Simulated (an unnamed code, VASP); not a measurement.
# KBr in VASP and in the unnamed code

POSCAR

```
KBr
1.0
    0.0000000000      3.4937781937      3.2601583471
    3.4937781937      0.0000000000      3.2601583471
    3.4937781937      3.4937781937      0.0000000000
K Br
1 1
Direct
    0.0000000000      0.0000000000      0.0000000000
    0.5000000000      0.5000000000      0.5000000000
```

File INCAR.step1:

```
SYSTEM = KBr
PREC = Accurate
ENCUT = 520
EDIFF = 1E-5
ISMEAR = 0
SIGMA = 0.01
LREAL = .FALSE.
LASPH = .TRUE.
NELM = 60
ALGO = Normal
ISIF = 2
LWAVE = .TRUE.
GGA = PE
NBANDS = 15
```

INCAR.step2

```
SYSTEM = KBr
PREC = Accurate
ENCUT = 520
EDIFF = 1E-7
ISMEAR = 0
SIGMA = 0.01
LREAL = .FALSE.
LASPH = .TRUE.
NELM = 60
ALGO = Normal
ISIF = 2
LWAVE = .FALSE.
LCHARG = .TRUE.
GGA = PE
LHFCALC = .TRUE.
HFSCREEN = 0.2079
PRECFOCK = Normal
LELF = .TRUE.
LVHAR = .TRUE.
ISTART = 1
NBANDS = 15
```

Contents of KPOINTS:

```
Automatic mesh
0
G
  4 4 4
  0 0 0
```

Input for the unnamed code:

```yaml
crystal:
  lattice:
    - [0.0, 3.4937781937, 3.2601583471]
    - [3.4937781937, 0.0, 3.2601583471]
    - [3.4937781937, 3.4937781937, 0.0]
  atoms:
    - { symbol: K, position: [0.0, 0.0, 0.0] }
    - { symbol: Br, position: [0.5, 0.5, 0.5] }
kpoints:
  mp_grid: { grid: [4, 4, 4] }
  band_path:
    path:
      - [0.0, 0.0, 0.0]
      - [0.5, 0.0, 0.5]
      - [0.625, 0.25, 0.625]
      - [0.375, 0.375, 0.75]
      - [0.5, 0.5, 0.5]
      - [0.5, 0.25, 0.75]
    npoints: 1
hamiltonian:
  xc: hse06
scf:
  occupations: { method: fixed }
  n_extra_bands: 4
output:
  forces: true
  stress: true
  eigenvalues: true
```

Change from the starting cell: epitaxial_xy strain +5.8%.

Alike in both runs: task single point; functional HSE06; k mesh 4 × 4 × 4; no spin polarisation.

|  | VASP | unnamed code |
| --- | --- | --- |
| version | VASP 6.6.1 | unnamed code |
| potentials or method | VASP PAW PBE potentials, release 64 (K_sv, Br) | plane waves, PAW |
| plane-wave cutoff (eV) | 520 | 420 |
| occupations | gaussian, width 0.01 eV | fixed |
| valence electrons in the cell | 16 | 16 |

```tsv
	VASP	unnamed code	unnamed code less VASP
gap on the k mesh at the Fermi level (eV)	5.31	5.32	+0.001
pressure (GPa)	-0.7	-0.7	-0.01
traceless stress, the component that is largest in VASP (GPa)	1.00	0.98	-0.013
```

The unnamed code's warnings: stress exchange threshold loose, stress scf threshold loose.
